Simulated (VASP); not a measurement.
**BP: single point with LDA**

BP, a slab with vacuum:

```
CELL_PARAMETERS angstrom
2.94100 0.00000 0.00000
-1.47050 2.54698 0.00000
0.00000 0.00000 28.00000
ATOMIC_POSITIONS crystal
B 0.33333 0.66667 0.51275
P 0.66667 0.33333 0.48725
```

```
Program                : VASP 6.6.1
Task                   : single point
Functional             : LDA
Potentials or basis    : VASP PAW LDA potentials, release 64 (B, P)
Cutoff                 : 420 eV
k mesh                 : 12 × 12 × 1
Occupations            : gaussian, width 0.02 eV
Spin                   : no spin polarisation
Dipole correction      : yes
Further INCAR settings : ALGO = Normal; EDIFF = 1e-06; NBANDS = 11; NELMDL = -8
```

- Largest force: 2.851 eV/Å
- Band gap on the k mesh: zero (bands 4 and 5 overlap by 0.10 eV)

Forces on the atoms (eV/Å):
```
B    0.000  0.000 -2.851
P    0.000  0.000  2.851
```

Levels at points of the mesh, in eV from the Fermi level:
```
           k point  band 1  band 2  band 3  band 4  band 5  band 6  band 7  band 8  band 9
(0.00, 0.00, 0.00)  -14.83   -5.82    0.09    0.09    0.55    3.78    4.07    4.44    4.54
(0.50, 0.00, 0.00)  -10.94   -8.88   -2.58   -2.11   -0.01    3.67    6.04    7.67    8.74
```

Run time: 93 s on 1 thread of Intel Xeon 8259CL, on a shared host, peak memory 0.22 GiB.
